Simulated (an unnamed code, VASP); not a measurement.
# C in VASP and in the unnamed code

File INCAR:

```
SYSTEM = C
  PREC = Accurate
  ENCUT = 520
  EDIFF = 1E-6
  ISMEAR = 0
  SIGMA = 0.05
  LREAL = .FALSE.
  LASPH = .TRUE.
  NELM = 100
  ALGO = Normal
  ISIF = 2
  LWAVE = .FALSE.
  LCHARG = .TRUE.
  GGA = PE
  LELF = .TRUE.
  LVHAR = .TRUE.
  NBANDS = 36
```

Contents of KPOINTS:

```
regular mesh
0
G
  12 12 2
  0 0 0
```

Contents of POSCAR:

```
C
1.0
    2.5457512053      0.0462520145      0.0462520145
   -1.2328201831      2.1815592083      0.0169294123
    0.2280742143      0.2280742143     12.5534036215
C
12
Direct
    0.0000000000      0.0000000000      0.1868593266
    0.0000000000      0.0000000000      0.6868593266
    0.0000000000      0.0000000000      0.3131406734
    0.0000000000      0.0000000000      0.8131406734
    0.3333333333      0.6666666667      0.5207665411
    0.6666666667      0.3333333333      0.0207665411
    0.3333333333      0.6666666667      0.9792334589
    0.6666666667      0.3333333333      0.4792334589
    0.3333333333      0.6666666667      0.6450950823
    0.6666666667      0.3333333333      0.1450950823
    0.3333333333      0.6666666667      0.8549049177
    0.6666666667      0.3333333333      0.3549049177
```

Input for the unnamed code:

```yaml
crystal:
  lattice:
    - [2.5457512053, 0.0462520145, 0.0462520145]
    - [-1.2328201831, 2.1815592083, 0.0169294123]
    - [0.2280742143, 0.2280742143, 12.5534036215]
  atoms:
    - { symbol: C, position: [0.0, 0.0, 0.1868593266] }
    - { symbol: C, position: [0.0, 0.0, 0.6868593266] }
    - { symbol: C, position: [0.0, 0.0, 0.3131406734] }
    - { symbol: C, position: [0.0, 0.0, 0.8131406734] }
    - { symbol: C, position: [0.3333333333, 0.6666666667, 0.5207665411] }
    - { symbol: C, position: [0.6666666667, 0.3333333333, 0.0207665411] }
    - { symbol: C, position: [0.3333333333, 0.6666666667, 0.9792334589] }
    - { symbol: C, position: [0.6666666667, 0.3333333333, 0.4792334589] }
    - { symbol: C, position: [0.3333333333, 0.6666666667, 0.6450950823] }
    - { symbol: C, position: [0.6666666667, 0.3333333333, 0.1450950823] }
    - { symbol: C, position: [0.3333333333, 0.6666666667, 0.8549049177] }
    - { symbol: C, position: [0.6666666667, 0.3333333333, 0.3549049177] }
basis:
  ecutwfc: 520.0
kpoints:
  mp_grid: { grid: [12, 12, 2] }
hamiltonian:
  xc: pbe
  pseudopotentials: { kind: paw, paw: { folder: soft_1 } }
scf:
  occupations: { method: gaussian, width: 0.05 }
output:
  forces: true
  stress: true
  eigenvalues: true
```

Change from the starting cell: equal engineering shear yz, xz and xy +0.0367, equal normal strain along x, y and z +0.0100.

Alike in both runs: task single point; functional PBE; k mesh 12 × 12 × 2; occupations gaussian, width 0.05 eV; no spin polarisation.

|  | VASP | unnamed code |
| --- | --- | --- |
| version | VASP 6.6.1 | unnamed code |
| potentials or method | VASP PAW PBE potentials, release 64 (C) | scalar-relativistic, plane waves, PAW |
| plane-wave cutoff (eV) | 520 | 520 |
| valence electrons in the cell | 48 | 48 |

```csv
,VASP,unnamed code,unnamed code less VASP
gap on the k mesh at the Fermi level (eV),3.74,3.75,+0.009
least direct gap on the mesh (eV),4.64,4.64,+0.004
pressure (GPa),-10.6,-11.1,-0.52
"traceless stress, the component that is largest in VASP (GPa)",-18.28,-18.20,+0.079
rms of the force components (eV/Å),0.045,0.041,-0.0040
```

Atom by atom the forces differ by 0.006 eV/Å (rms over components). The functional is the same, so the differences come from potentials, cutoffs and numerics.

How long it took:

- unnamed code: 27 s of wall time on 2 threads of an Arm Neoverse N1, started by `dft run input.yaml --threads 2 --pin off --max-ram 4096MiB --backend cpu --events-out ev --progress --plain --runs-dir out`.

Each run was timed once on a host shared with other jobs, which can slow it. A run may also have computed things that aren't shown. The unnamed code was a development build. These times show the scale of the cost.
